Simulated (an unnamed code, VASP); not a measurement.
**One calculation of Sn2Te3Pt, two programs**

```xyz
6
Lattice="3.6869 0.0000 0.0000 0.0000 3.6869 0.0000 0.0000 0.0000 11.4083" Properties=species:S:1:pos:R:3 pbc="T T T"
Sn    1.8434    1.8434    3.7083
Sn    1.8434    1.8434    7.7000
Te    0.0000    0.0000    9.8971
Te    0.0000    0.0000    1.5112
Te    0.0000    0.0000    5.7041
Pt    1.8434    1.8434    0.0000
```

Change from the starting cell: species swapped into the Li3Tl2Cd type (P4/mmm, No. 123).

Alike in both runs: task relaxation of cell and atoms; functional PBE; k mesh 10 × 10 × 4; occupations gaussian, width 0.1 eV; no spin polarisation.

```csv
,VASP,unnamed code
version,VASP 6.6.1,unnamed code
potentials or method,"VASP PAW PBE potentials, release 64 (Sn_d, Te, Pt)","scalar-relativistic, plane waves, PAW"
plane-wave cutoff (eV),600,420
valence electrons in the cell,56,94
```

```csv
,VASP,unnamed code,unnamed code less VASP
"gap on the k mesh at the Fermi level, each at its own relaxed structure (eV)",none,none,-
relaxed volume (Å³/atom),25.88,25.89,+0.013
relaxed length of the cell vector where the two differ most in proportion (Å),3.669,3.670,+0.0011
```

A gap of «none» marks a metal or a gap that the smearing closes. VASP's potentials hold 56 valence electrons a cell and the unnamed code's 94, so a difference there can come from the potentials and not from the codes.

Neither program's run includes spin-orbit coupling. Noted on VASP's run: too few bands were computed for a metal, which touches its energy and stress.

Time and hardware:

- unnamed code: 220 s of wall time on 1 thread of an Arm Neoverse V1, started by `dft run input.yaml --threads 1 --pin off --max-ram 2560MiB --backend cpu --events-out ev --progress --plain --runs-dir out`.

Each run was timed once on a host shared with other jobs, which can slow it. The unnamed code's time covers its whole relaxation, of 6 steps. The unnamed code was a development build. These times show the scale of the cost.
